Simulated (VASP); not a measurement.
Set up this calculation in VASP 6.6.1, as the native input.

* Task: single point
* Functional: PBE
* Potentials or basis: VASP PAW PBE potentials, release 64 (Ga_d, N)
* Cutoff: 520 eV
* k mesh: 12 × 12 × 12
* Occupations: gaussian, width 0.02 eV
* Spin: no spin polarisation
* Dipole correction: no
* Further INCAR settings: ALGO = Normal; EDIFF = 1e-06; NBANDS = 16

The structure of GaN lies in POSCAR:

```
GaN
1.0
    0.0000000000      3.9599887089      2.4540548752
    1.4180260740      0.0000000000      2.4540548752
    1.4180260740      3.9599887089      0.0000000000
Ga N
1 1
Direct
    0.0000486500      0.0000486500      0.9999513500
    0.6666513400      0.6666513400      0.3333486600
```

This cell differs from its parent crystal: B replaced by Ga, lengths x 1.147, strained.

These files were run (other wordings do the same):

INCAR

```
PREC     = Accurate       # precision mode
ENCUT    = 520            # plane-wave cutoff, eV
EDIFF    = 1E-6           # SCF threshold, eV
ISMEAR   = 0              # smearing method
SIGMA    = 0.02           # smearing width, eV
LREAL    = F              # projectors in reciprocal space
LASPH    = T              # aspherical terms in the spheres
NELM     = 100            # most SCF steps
ALGO     = Normal         # electronic algorithm
ISIF     = 2              # what is computed and relaxed
LWAVE    = F              # write WAVECAR
LCHARG   = T              # write CHGCAR
GGA      = PE             # functional
LELF     = T              # ELF
LVHAR    = T            
NBANDS   = 16             # bands
```

KPOINTS

```
Automatic mesh
0
Gamma
  12 12 12
```

Potentials or basis: VASP PAW PBE potentials, release 64 (Ga_d, N).

Run with:

```sh
$ cat potpaw_PBE.64/Ga_d/POTCAR potpaw_PBE.64/N/POTCAR > POTCAR
$ mpirun -np 1 vasp_std > vasp.out
```

It gave:

| Item | Value |
| --- | --- |
| Pressure | 78.5 GPa |
| Largest force | 0.043 eV/Å |
| Band gap on the k mesh | 1.82 eV, direct |

Caveat: the cell differs from its parent crystal (B replaced by Ga, lengths x 1.147, strained).

It took 2 min on 1 thread of Intel Xeon 6975P-C (shared host), peak memory 0.27 GiB.
